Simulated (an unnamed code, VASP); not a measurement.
Pt in VASP and in the unnamed code

```
CELL_PARAMETERS angstrom
2.78713 0.00000 0.00000
0.00000 2.78713 0.00000
0.00000 0.00000 23.88320
ATOMIC_POSITIONS crystal
Pt 0.00000 0.00000 0.33496
Pt 0.50000 0.50000 0.41748
Pt 0.00000 0.00000 0.50000
Pt 0.50000 0.50000 0.58252
Pt 0.00000 0.00000 0.66504
```

Alike in both runs: task single point; functional r2SCAN; k mesh 13 × 13 × 1; occupations fermi-dirac, width 0.1 eV; no spin polarisation.

|  | VASP | unnamed code |
| --- | --- | --- |
| version | VASP 6.6.1 | unnamed code |
| potentials or method | VASP PAW PBE potentials, release 64 (Pt) | PAW with the unnamed code's default frozen-core files, scalar-relativistic |
| plane-wave cutoff (eV) | 520 | 500 |
| valence electrons in the cell | 50 | 90 |

|  | VASP | unnamed code | unnamed code less VASP |
| --- | --- | --- | --- |
| rms of the force components (eV/Å) | 0.146 | 0.153 | +0.0073 |

VASP's potentials were made for PBE, not for r2SCAN. Atom by atom the forces differ by 0.011 eV/Å (rms over components). VASP's potentials hold 50 valence electrons a cell and the unnamed code's 90, so a difference there can come from the potentials and not from the codes.

Neither program's run includes spin-orbit coupling.

Run times:

|  | VASP | unnamed code |
| --- | --- | --- |
| wall time | not given | 22 s |
| run on | 1 core | 2 threads |
| processor | AMD EPYC 7R13 (Zen 3) | Intel Xeon Platinum 8488C (Sapphire Rapids) |
| launch command | `mpirun -np 1 vasp_std > vasp.out` | `dft run input.yaml --threads 2 --pin off --max-ram 4096MiB --backend cpu --events-out ev --progress --plain --runs-dir out` |

Each time is that of a single run on a host shared with other jobs, which can slow it. A time includes anything else that the run computed. The unnamed code was a development build. These times show the scale of the cost.
